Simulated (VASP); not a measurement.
MgSe: single point with r2SCAN

MgSe:

```
CELL_PARAMETERS angstrom
0.00000 2.97633 2.97633
2.97633 0.00000 2.97633
2.97633 2.97633 0.00000
ATOMIC_POSITIONS crystal
Mg 0.00000 0.00000 0.00000
Se 0.75000 0.75000 0.75000
```

```json
{
  "Program": "VASP 6.6.1",
  "Task": "single point",
  "Functional": "r2SCAN",
  "Potentials or basis": "VASP PAW PBE potentials, release 64 (Mg, Se)",
  "Cutoff": "660 eV",
  "k mesh": "6 × 6 × 6",
  "Occupations": "gaussian, width 0.1 eV",
  "Spin": "no spin polarisation",
  "Dipole correction": "no",
  "Further INCAR settings": "ALGO = Normal; EDIFF = 1e-06; NBANDS = 11"
}
```

| Item | Value |
| --- | --- |
| Pressure | -0.3 GPa |
| Band gap on the k mesh | 3.30 eV |

Levels at points of the mesh, in eV from the valence-band top:
```csv
k point,band 1,band 2,band 3,band 4,band 5,band 6,band 7,band 8,band 9
"(0.00, 0.00, 0.00)",-11.99,0.00,0.00,0.00,3.30,7.76,7.76,7.76,10.93
"(0.50, 0.00, 0.00)",-11.42,-3.20,-0.37,-0.37,4.89,7.52,7.52,8.79,12.47
"(0.50, 0.50, 0.00)",-11.23,-2.91,-1.11,-1.11,3.89,5.50,11.61,12.19,12.19
```

It took 70 s on 1 thread of Intel(R) Xeon(R) Platinum 8259CL CPU @ 2.50GHz (Skylake/Cascade Lake), with other jobs on the host, peak memory 0.22 GiB.

Caveat: the PAW data sets were made with another functional, which shifts forces and pressure a little.
